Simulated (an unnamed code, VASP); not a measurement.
## HfN in VASP and in the unnamed code

The input POSCAR:

```
HfN
1.0
    0.0000000000      2.2251150000      2.1912300000
    2.2251150000      0.0000000000      2.1912300000
    2.2251150000      2.2251150000      0.0000000000
Hf N
1 1
Direct
    0.0000000000      0.0000000000      0.0000000000
    0.5000000000      0.5000000000      0.5000000000
```

INCAR.step1

```
ALGO = Normal
EDIFF = 1E-4
ENCUT = 520
GGA = PE
ISMEAR = 0
LASPH = True
LCHARG = False
LREAL = False
LWAVE = True
NBANDS = 14
NELM = 80
PREC = Accurate
SIGMA = 0.15
```

File INCAR.step2:

```
ALGO = Normal
EDIFF = 1E-6
ENCUT = 520
ISIF = 2
ISMEAR = 0
ISTART = 1
LASPH = True
LCHARG = False
LMIXTAU = True
LREAL = False
LWAVE = False
METAGGA = R2SCAN
NBANDS = 14
NELM = 80
PREC = Accurate
SIGMA = 0.15
```

File KPOINTS:

```
k-points
0
Gamma
  18 18 18
```

Input for the unnamed code:

```yaml
crystal:
  lattice:
    - [0.0, 2.225115, 2.19123]
    - [2.225115, 0.0, 2.19123]
    - [2.225115, 2.225115, 0.0]
  atoms:
    - { symbol: Hf, position: [0.0, 0.0, 0.0] }
    - { symbol: "N", position: [0.5, 0.5, 0.5] }
basis:
  ecutwfc: 500
kpoints:
  mp_grid: { grid: [18, 18, 18] }
hamiltonian:
  xc: r2scan
scf:
  occupations: { method: gaussian, width: 0.15 }
output:
  forces: true
  stress: true
  eigenvalues: true
```

Change from the starting cell: strain -0.015 along x and y, -0.030 along z, atoms carried along.

Alike in both runs: task single point; functional r2SCAN; k mesh 18 × 18 × 18; occupations gaussian, width 0.15 eV; no spin polarisation.

|  | VASP | unnamed code |
| --- | --- | --- |
| version | VASP 6.6.1 | unnamed code |
| potentials or method | VASP PAW PBE potentials, release 64 (Hf_pv, N) | scalar-relativistic, plane waves, PAW |
| plane-wave cutoff (eV) | 520 | 500 |
| valence electrons in the cell | 15 | 31 |

|  | VASP | unnamed code | unnamed code less VASP |
| --- | --- | --- | --- |
| gap on the k mesh at the Fermi level (eV) | none | none | - |
| pressure (GPa) | 18.7 | 21.4 | +2.78 |
| traceless stress, the component that is largest in VASP (GPa) | 6.67 | 6.73 | +0.058 |

VASP's potentials were made for PBE, not for r2SCAN. A gap of «none» marks a metal or a gap that the smearing closes. VASP's potentials hold 15 valence electrons a cell and the unnamed code's 31, so a difference there can come from the potentials and not from the codes.

Spin-orbit coupling is off throughout.

How long it took:

- unnamed code: 56 s of wall time on 1 thread of an Intel Xeon at 2.5 GHz (Skylake/Cascade Lake), started by `dft run input.yaml --threads 1 --pin off --max-ram 2560MiB --backend cpu --events-out ev --progress --plain --runs-dir out`.

Each run was timed once on a host shared with other jobs, which can slow it. A run may also have computed things that aren't shown. The unnamed code was a development build. These times show the scale of the cost.
